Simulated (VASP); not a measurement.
# Mg27HO26 (a cell with a defect) in VASP: a series of runs

Mg27HO26 (a cell with a defect) is run at these levels: PBE; tasks: single point.

Program: VASP 6.6.1. These are calculated values, not measurements. Logs are shortened: lines on timing, memory, paths and dates and some standing lists are left out, and cuts for length are marked.

## 1. The cell of the first run

The cell holds a defect, 54 atoms: a = 9.025 Å, b = 9.025 Å, c = 9.025 Å, α = 60.00°, β = 60.00°, γ = 60.00°.

## 2. Single point, PBE

File INCAR:

```
SYSTEM = Mg27HO26
  PREC = Accurate
  ENCUT = 520
  EDIFF = 1E-6
  ISMEAR = 0
  SIGMA = 0.01
  LREAL = Auto
  LASPH = .TRUE.
  NELM = 120
  ALGO = Normal
  ISIF = 2
  LWAVE = .FALSE.
  LCHARG = .FALSE.
  GGA = PE
  NELECT = 212.0
  NBANDS = 138
  GGA_COMPAT = .FALSE.
  ISYM = -1
```

File KPOINTS:

```
explicit points
1
Reciprocal
  0.25000000   0.25000000   0.25000000 1
```

File POSCAR:

```
Mg27HO26
1.0
    0.0000000000      6.3815718500      6.3815718500
    6.3815718500      0.0000000000      6.3815718500
    6.3815718500      6.3815718500      0.0000000000
Mg O H
27 26 1
Direct
   -0.0011451411      0.0000351853      0.0011317402
   -0.0011334939     -0.0000596843      0.3339300552
   -0.0010530302      0.0001447684      0.6683167580
   -0.0012212104      0.3328010377      0.0011509151
   -0.0005747897      0.3335100611      0.3345124607
   -0.0011523586      0.3332913616      0.6679844625
   -0.0009253686      0.6672648510      0.0011516049
   -0.0010931331      0.6669523183      0.3342840583
   -0.0016240959      0.6667120679      0.6678006592
    0.3317221075     -0.0000725163      0.0010494498
    0.3322782921      0.0006590671      0.3344627134
    0.3319914778      0.0000146642      0.6680103083
    0.3322325149      0.3334682558      0.0016333314
    0.3321351191      0.3333222546      0.3344079015
    0.3250753634      0.3263097534      0.6741230494
    0.3320992356      0.6669095811      0.0011472585
    0.3251722093      0.6730064866      0.3274178931
    0.3260698359      0.6738116337      0.6747833339
    0.6661261877      0.0000740490      0.0012139154
    0.6656875675      0.0000662088      0.3343345854
    0.6654737683     -0.0004611628      0.6677833986
    0.6656294171      0.3332554618      0.0011052395
    0.6718368835      0.3263060803      0.3273807333
    0.6725298063      0.3272385450      0.6748608778
    0.6655564672      0.6666983938      0.0006002702
    0.6726072188      0.6738331933      0.3282498156
    0.6656575745      0.6668775981      0.6678976890
    0.1653977806      0.1665032481      0.1676529446
    0.1650451689      0.1662708051      0.5015493105
    0.1646884561      0.1658516365      0.8355106163
    0.1651207856      0.5004449087      0.1673359775
    0.1688926276      0.5002044178      0.5012854355
    0.1693739747      0.5000699134      0.8307048756
    0.1647830369      0.8343531823      0.1669735902
    0.1694133231      0.8296173756      0.5011190992
    0.1646187709      0.8341893155      0.8352791451
    0.4992916988      0.1662407559      0.1672997108
    0.4989872710      0.1700602071      0.5012549590
    0.4988571466      0.1705062058      0.8307192296
    0.4990446816      0.5001682504      0.1711463827
    0.4987758939      0.4999420414      0.8311489045
    0.4989158742      0.8296024260      0.1715880537
    0.4987860428      0.8301115157      0.5010016406
    0.4984760118      0.8338752604      0.8349604748
    0.8332359067      0.1658849003      0.1669685409
    0.8283967349      0.1705875917      0.5011611909
    0.8330028680      0.1657538511      0.8353031388
    0.8284613451      0.5000667311      0.1716273406
    0.8289269062      0.4999781529      0.5010114655
    0.8326985491      0.4996672567      0.8349864505
    0.8330923418      0.8342200765      0.1668229041
    0.8327348639      0.8339323728      0.5006952913
    0.8324304221      0.8335848604      0.8346469173
    0.4991245506      0.5000592091      0.5010888502
```

Potentials or basis: VASP PAW PBE potentials, release 64 (Mg, O, H).

The run is started by

```bash
cat potpaw_PBE.64/Mg/POTCAR potpaw_PBE.64/O/POTCAR potpaw_PBE.64/H/POTCAR > POTCAR
mpirun -np 1 vasp_std > vasp.out
```

OUTCAR:

```text
SYSTEM = Mg27HO26
   PREC = Accurate
   ENCUT = 520
   EDIFF = 1E-6
   ISMEAR = 0
   LREAL = Auto
   LASPH = .TRUE.
   NELM = 120
   ISIF = 2
   GGA = PE
   NELECT = 212.0
   ISYM = -1

 ion  position               nearest neighbor table
   1  0.999  0.000  0.001-  51 2.12  30 2.12  47 2.12  45 2.12  36 2.12  34 2.12   7 3.00  19 3.00
                             3 3.00   4 3.00   2 3.00  10 3.00   8 3.01  12 3.01  16 3.01  20 3.01
   2  0.999  1.000  0.334-  52 2.12  34 2.12  45 2.12  28 2.13  35 2.16  46 2.16  17 2.95  23 2.95
                             1 3.00   8 3.00   4 3.00  10 3.00  20 3.00   9 3.01  21 3.01  11 3.01
   3  0.999  0.000  0.668-  29 2.12  47 2.12  36 2.12  53 2.13  46 2.16  35 2.16  18 2.95  24 2.95
                             1 3.00  12 3.00   7 3.00  19 3.00   6 3.00   5 3.01  11 3.01   9 3.01
   4  0.999  0.333  0.001-  50 2.12  45 2.12  30 2.12  28 2.13  48 2.16  33 2.16  23 2.95  15 2.95
                             1 3.00   2 3.00   6 3.00  10 3.00  22 3.00  25 3.01   9 3.01  13 3.01
   5  0.999  0.334  0.335-  31 2.12  29 2.12  49 2.13  28 2.13  48 2.13  46 2.13  14 3.00  13 3.00
                            11 3.00   8 3.01   6 3.01   7 3.01   3 3.01  26 3.01  24 3.01   4 3.01
   6  0.999  0.333  0.668-  30 2.13  50 2.13  47 2.13  29 2.13  49 2.15  32 2.15  15 2.94  24 2.94
                             4 3.00   3 3.00   5 3.01   9 3.01  22 3.01   1 3.01  12 3.01  27 3.01
   7  0.999  0.667  0.001-  31 2.12  36 2.12  51 2.12  53 2.13  33 2.15  48 2.16  18 2.95  26 2.95
                             1 3.00  16 3.00   3 3.00  19 3.00   8 3.00  13 3.01   5 3.01   9 3.01
   8  0.999  0.667  0.334-  51 2.13  34 2.13  52 2.13  31 2.13  49 2.15  32 2.15  17 2.94  26 2.94
                             2 3.00   7 3.00   5 3.01   1 3.01   9 3.01  16 3.01  20 3.01  14 3.01
   9  0.998  0.667  0.668-  50 2.12  52 2.12  32 2.13  53 2.13  33 2.13  35 2.13  27 3.00  25 3.00
                            21 3.00   6 3.01   8 3.01   2 3.01   4 3.01  15 3.01  17 3.01   3 3.01
  10  0.332  1.000  0.001-  44 2.12  34 2.12  30 2.12  28 2.13  39 2.16  42 2.16  17 2.95  15 2.95
                             1 3.00  16 3.00  12 3.00   2 3.00   4 3.00  21 3.01  25 3.01  11 3.01
  11  0.332  0.001  0.334-  37 2.12  29 2.12  43 2.13  28 2.13  35 2.13  42 2.13  14 3.00  13 3.00
                             5 3.00  20 3.01  12 3.01  19 3.01   3 3.01  26 3.01  18 3.01   2 3.01
  12  0.332  0.000  0.668-  36 2.13  30 2.13  29 2.13  44 2.13  43 2.15  38 2.15  18 2.94  15 2.94
                             3 3.00  10 3.00  11 3.01  16 3.01   1 3.01  21 3.01   6 3.01  27 3.01
  13  0.332  0.333  0.002-  31 2.12  37 2.12  41 2.13  28 2.13  33 2.13  39 2.13  14 3.00  11 3.00
                             5 3.00  22 3.01  16 3.01   7 3.01  19 3.01  24 3.01  18 3.01   4 3.01
  14  0.332  0.333  0.334-  38 2.13  40 2.13  32 2.13  31 2.13  29 2.13  37 2.13   5 3.00  11 3.00
                            13 3.00  15 3.00  23 3.00  17 3.00  22 3.01  20 3.01  16 3.01   8 3.01
  15  0.325  0.326  0.674-  30 2.05  32 2.10  38 2.10  33 2.11  39 2.11  54 2.22   6 2.94  12 2.94
                            10 2.95   4 2.95  14 3.00   9 3.01  21 3.01  13 3.02  17 3.13  23 3.13
[... 28 lines left out ...]
  32  0.169  0.500  0.501-  15 2.10  17 2.10   9 2.13  14 2.13   6 2.15   8 2.15
  33  0.169  0.500  0.831-  15 2.11  18 2.11  13 2.13   9 2.13   7 2.15   4 2.16
[... 19 lines left out ...]
  53  0.832  0.834  0.835-  19 2.13   3 2.13   7 2.13   9 2.13  25 2.13  21 2.13
  54  0.499  0.500  0.501-  24 2.22  26 2.22  18 2.22  23 2.22  17 2.22  15 2.22

IMPORTANT INFORMATION: All symmetrisations will be switched off!
NOSYMM: (Re-)initialisation of all symmetry stuff for point group C_1.

----------------------------------------------------------------------------------------

                                     Primitive cell

  volume of cell :     519.7721

  direct lattice vectors                    reciprocal lattice vectors
[... 44 lines left out ...]
   PSTRESS=    0.0 pullay stress
   NELECT =     212.0000    total number of electrons
   NUPDOWN=      -1.0000    fix difference up-down
   EMIN   =  10.00;   EMAX   =-10.00  energy-range for DOS
   EFERMI =   0.00;   METHOD = LEGACY
   ISMEAR =     0;   SIGMA  =   0.01  broadening in eV -4-tet -1-fermi 0-gaus
   EFERMI_NEDOS =   21; number of points for ismear=-14 and -15
   IALGO  =     38    algorithm
   IMIX   =      4    mixing-type and parameters
     AMIX     =   0.40;   BMIX     =  1.00
     AMIX_MAG =   1.60;   BMIX_MAG =  1.00
  volume/ion in A,a.u.               =       9.63        64.96
  Fermi-wavevector in a.u.,A,eV,Ry     =   1.214085  2.294288 20.055023  1.474003
  Thomas-Fermi vector in A             =   2.349516
   LORBIT       =      0    0 simple, 1 ext, 2 COOP (PROOUT), +10 PAW based schemes
   GGA     = PE    functional components
   LHFCALC =     F    Hartree Fock is set to
   AEXX    =    0.0000 exact exchange contribution
   IVDW    =     0    specifies the selected vdW correction
   LEPSILON=     F    determine dielectric tensor
   LRPA    =     F    only Hartree local field effects (RPA)
 non-spin polarized calculation
 Gauss-broadening in eV      SIGMA  =   0.01
  energy-cutoff  :      520.00
  volume of cell :      519.77
 maximum number of plane-waves:     13962
 NGX is ok and might be reduce to    70

 number of electron     211.9999966 magnetization

 Free energy of the ion-electron system (eV)
  ---------------------------------------------------
  ext. energy  EPLUGINS =         0.00000000
  ---------------------------------------------------
  free energy    TOTEN  =      -303.84813634 eV

  energy without entropy =     -303.84813634  energy(sigma->0) =     -303.84813634

 E-fermi :   7.9218     XC(G=0): -10.9309

 val. band max:        7.8544654465   @ k =   0.2500   0.2500   0.2500
 cond. band min:       9.0422301694   @ k =   0.2500   0.2500   0.2500
 fundamental gap:      1.1877647228
 Fermi energy:         7.9218012630

 k-point     1 :       0.2500    0.2500    0.2500
  band No.  band energies     occupation
      1     -14.0937      2.00000
      2     -13.6215      2.00000
      3     -13.4094      2.00000
      4     -13.4093      2.00000
      5     -13.3342      2.00000
      6     -13.2900      2.00000
[... 110 lines left out ...]
    117      11.3866      0.00000
    118      11.6443      0.00000
 [bands above 118 left out]

------------------------ aborting loop because EDIFF is reached ----------------------------------------

  FORCE on cell =-STRESS in cart. coord.  units (eV):
  Direction    XX          YY          ZZ          XY          YZ          ZX
  --------------------------------------------------------------------------------------
  -------------------------------------------------------------------------------------
  Total       23.6111043     23.5933158     23.6138682     -0.7269581     -0.7274885     -0.7436318
  in kB       72.7803094     72.7254769     72.7888288     -2.2408199     -2.2424550     -2.2922162
  external PRESSURE =      72.7648717 kB  Pullay stress =       0.0000000 kB

 VOLUME and BASIS-vectors are now :
 -----------------------------------------------------------------------------
  energy-cutoff  :      520.00
  volume of cell :      519.77
      direct lattice vectors                 reciprocal lattice vectors
     0.000000000  6.381571850  6.381571850    -0.078350603  0.078350603  0.078350603
     6.381571850  0.000000000  6.381571850     0.078350603 -0.078350603  0.078350603
     6.381571850  6.381571850  0.000000000     0.078350603  0.078350603 -0.078350603

 POSITION                                       TOTAL-FORCE (eV/Angst)
 -----------------------------------------------------------------------------------
      0.00745      6.38149      6.37449         0.005302      0.000650      0.001636
      8.51219      8.50534     12.75553        -0.000783     -0.007129      0.005686
      4.26584     10.63976      6.37578         0.007432      0.003741      0.000053
      2.13114      6.38112      8.49757        -0.006014      0.002564     -0.002883
      4.26303      8.51262      8.50622        -0.007290      0.001317     -0.002971
      6.38971     10.63701      8.50114        -0.002774      0.007382     -0.008620
[... 46 lines left out ...]
     10.64594     10.63857     10.63180        -0.002729     -0.003269     -0.004164
      6.38890      6.38293      6.37636         0.002768     -0.001555     -0.001880
 -----------------------------------------------------------------------------------
    total drift:                               -0.005903     -0.002525      0.001407

  FREE ENERGIE OF THE ION-ELECTRON SYSTEM (eV)
  ---------------------------------------------------
  free  energy   TOTEN  =      -303.8481363442 eV

  energy  without entropy=     -303.8481363442  energy(sigma->0) =     -303.84813634
```

Wall time 4.6 min (1 thread of Intel Xeon 8259CL, shared host); peak memory 0.72 GiB.

Results:

* Free energy: -303.8481 eV
* Largest force: 0.021 eV/Å

Forces on the atoms (eV/Å):
```
Mg   0.005  0.001  0.002
Mg  -0.001 -0.007  0.006
Mg   0.007  0.004  0.000
Mg  -0.006  0.003 -0.003
Mg  -0.007  0.001 -0.003
Mg  -0.003  0.007 -0.009
Mg   0.008 -0.003  0.000
Mg  -0.001 -0.004  0.004
Mg   0.004 -0.003 -0.003
Mg   0.008 -0.007 -0.003
Mg   0.003 -0.007  0.000
Mg   0.008 -0.001  0.000
Mg   0.002  0.006 -0.008
Mg  -0.004 -0.003 -0.003
Mg  -0.009 -0.003 -0.014
Mg   0.004 -0.007 -0.003
Mg  -0.009 -0.014 -0.007
Mg   0.018  0.005  0.002
Mg   0.001  0.002  0.008
Mg  -0.006 -0.001  0.010
Mg  -0.001  0.005  0.003
Mg  -0.007  0.013  0.002
Mg  -0.014 -0.004 -0.006
Mg   0.000  0.020  0.007
Mg  -0.002  0.002  0.002
Mg   0.001  0.007  0.017
Mg   0.000  0.004  0.002
O    0.003  0.000  0.002
O   -0.002 -0.001  0.002
O    0.002  0.001  0.003
O    0.000  0.001 -0.001
O    0.006  0.000  0.002
O   -0.002 -0.002 -0.001
O    0.002  0.000  0.001
O    0.000 -0.001 -0.002
O    0.001 -0.003 -0.003
O    0.002  0.001 -0.001
O    0.002  0.007  0.003
O   -0.001 -0.001  0.000
O    0.002 -0.001  0.005
O   -0.002 -0.003 -0.004
O    0.000 -0.001  0.001
O   -0.003 -0.005 -0.002
O   -0.002  0.003  0.004
O    0.001  0.001  0.000
O   -0.005  0.002 -0.002
O   -0.003 -0.001 -0.001
O    0.000 -0.002  0.002
O   -0.003 -0.002 -0.002
O    0.002 -0.003  0.003
O   -0.002 -0.004 -0.002
O    0.002  0.003 -0.005
O   -0.003 -0.003 -0.004
H    0.003 -0.002 -0.002
```

Caveat: the cell carries a net charge on a neutralising background, which shifts energy and pressure; the cell is charged against a uniform background, so pressure and absolute levels hang on convention.

## 3. Single point, PBE

File INCAR:

```
PREC     = Accurate       # precision mode
ENCUT    = 520            # plane-wave cutoff, eV
EDIFF    = 1E-6           # SCF threshold, eV
ISMEAR   = 0              # smearing method
SIGMA    = 0.01           # smearing width, eV
LREAL    = Auto         
LASPH    = True           # aspherical terms in the spheres
NELM     = 120            # most SCF steps
ALGO     = Normal         # electronic algorithm
ISIF     = 2              # what is computed and relaxed
LWAVE    = False          # write WAVECAR
LCHARG   = False          # write CHGCAR
GGA      = PE             # functional
NELECT   = 210.0        
NBANDS   = 138            # bands
GGA_COMPAT= False        
ISYM     = -1
```

KPOINTS is that of step 2.

File POSCAR:

```
Mg27HO26
1.0
    0.0000000000      6.3815718500      6.3815718500
    6.3815718500      0.0000000000      6.3815718500
    6.3815718500      6.3815718500      0.0000000000
Mg O H
27 26 1
Direct
    0.0002458755      0.0000560386     -0.0005821851
    0.0002420208      0.0000923006      0.3322733437
    0.0003016853      0.0001035329      0.6664175000
    0.0002706396      0.3329995319     -0.0006714837
    0.0007115505      0.3332666013      0.3325389842
    0.0002752750      0.3331955181      0.6662596411
    0.0002809319      0.6671702472     -0.0006348362
    0.0002647585      0.6669277692      0.3324925205
   -0.0001593973      0.6669263135      0.6661435970
    0.3331039642      0.0000817001     -0.0006708798
    0.3334496303      0.0005454444      0.3325194364
    0.3333280751      0.0000799263      0.6662730186
    0.3334255235      0.3332430612     -0.0001643671
    0.3334217683      0.3332315078      0.3325469203
    0.3258872106      0.3259984307      0.6733682933
    0.3333229177      0.6670147380     -0.0006333721
    0.3258785625      0.6741137011      0.3252875205
    0.3261224062      0.6743110382      0.6736136022
    0.6673934594      0.0000898983     -0.0006156875
    0.6671977621      0.0000609461      0.3324562641
    0.6671004625     -0.0003754451      0.6661857058
    0.6672404020      0.3331208190     -0.0006300543
    0.6744194338      0.3258749209      0.3251073532
    0.6746398290      0.3260769904      0.6734583101
    0.6671105901      0.6669192429     -0.0011225664
    0.6746493358      0.6741684124      0.3253261488
    0.6671231541      0.6669110501      0.6662099765
    0.1667001170      0.1665786498      0.1658473963
    0.1667356026      0.1665866058      0.4998728314
    0.1660197639      0.1658770247      0.8335432792
    0.1666920462      0.5006089704      0.1658520933
    0.1700703234      0.5000977289      0.4993280461
    0.1701001726      0.5000828357      0.8295222177
    0.1660381301      0.8342638217      0.1651505683
    0.1700959968      0.8302484914      0.4993593144
    0.1660449328      0.8343281543      0.8335576240
    0.5008242962      0.1665451071      0.1658592369
    0.5002706605      0.1699862180      0.4993350610
    0.5002849576      0.1699531256      0.8294999051
    0.5002539512      0.5000988982      0.1692046864
    0.5002684938      0.5000891724      0.8295017316
    0.5002603267      0.8302371508      0.1692089955
    0.5002768451      0.8302292699      0.4993546195
    0.4997408612      0.8336094863      0.8328409746
    0.8345285116      0.1658749886      0.1651325008
    0.8304438729      0.1699189345      0.4993692808
    0.8345355593      0.1658778578      0.8335675639
    0.8304389465      0.5000909173      0.1691806171
    0.8304525896      0.5001005430      0.4993723539
    0.8338512578      0.4995730885      0.8328562960
    0.8344942555      0.8342729522      0.1651809373
    0.8338160887      0.8336026217      0.4988057043
    0.8338450967      0.8335985646      0.8328543966
    0.5002288709      0.5002035603      0.4993017817
```

Potentials or basis: VASP PAW PBE potentials, release 64 (Mg, O, H).

The run is started by

```bash
cat potpaw_PBE.64/Mg/POTCAR potpaw_PBE.64/O/POTCAR potpaw_PBE.64/H/POTCAR > POTCAR
mpirun -np 1 vasp_std > vasp.out
```

Run time: 4.5 min. Hardware: 1 thread of Intel Xeon 8259CL, shared host; peak memory 0.72 GiB.

It converged, with:

| Property | Result |
| --- | --- |
| Free energy | -319.6348 eV |
| Largest force | 0.031 eV/Å |

Forces in eV/Å, atoms in the order of the input:
```
Mg  -0.005 -0.003  0.003
Mg  -0.012 -0.011  0.000
Mg   0.013  0.012 -0.002
Mg  -0.010  0.000 -0.011
Mg  -0.007  0.006  0.006
Mg  -0.001  0.010 -0.012
Mg   0.011 -0.001  0.011
Mg   0.001 -0.013  0.014
Mg   0.008 -0.005 -0.007
Mg  -0.001 -0.002 -0.005
Mg  -0.002  0.001  0.004
Mg   0.006  0.002 -0.005
Mg  -0.001  0.005  0.003
Mg  -0.007 -0.002  0.002
Mg  -0.010  0.016 -0.023
Mg   0.005 -0.004  0.001
Mg  -0.012 -0.025  0.015
Mg   0.022  0.009  0.010
Mg   0.000  0.005  0.006
Mg  -0.006 -0.002  0.007
Mg   0.002 -0.001 -0.004
Mg  -0.004  0.004 -0.001
Mg  -0.024 -0.009 -0.010
Mg   0.010  0.025 -0.015
Mg   0.002 -0.005 -0.001
Mg   0.012 -0.014  0.023
Mg   0.006 -0.001  0.000
O    0.003  0.005  0.005
O   -0.003 -0.004  0.004
O    0.000  0.000  0.006
O   -0.005  0.006 -0.002
O    0.002  0.006  0.003
O   -0.004 -0.002  0.003
O    0.001  0.003 -0.001
O   -0.003  0.004 -0.002
O   -0.004  0.002 -0.001
O    0.004 -0.006 -0.004
O    0.005 -0.001  0.002
O    0.000 -0.006  0.003
O    0.003  0.005 -0.003
O   -0.004 -0.002  0.001
O    0.001  0.004 -0.004
O   -0.003  0.002 -0.005
O   -0.003  0.004  0.005
O    0.004 -0.003 -0.003
O    0.004 -0.005  0.003
O    0.001 -0.005  0.000
O    0.003  0.004 -0.004
O   -0.002 -0.004 -0.006
O    0.002 -0.006  0.001
O   -0.001  0.001 -0.002
O    0.005  0.005 -0.005
O   -0.004 -0.005 -0.004
H   -0.001  0.002 -0.001
```

Levels at points of the mesh, in eV from the Fermi level:
```csv
k point,band 103,band 104,band 105,band 106,band 107,band 108
"(0.25, 0.25, 0.25)",-0.34,-0.08,-0.08,5.01,6.18,6.38
```

Caveat: the cell carries a net charge on a neutralising background, which shifts energy and pressure; the cell is charged against a uniform background, so pressure and absolute levels hang on convention.
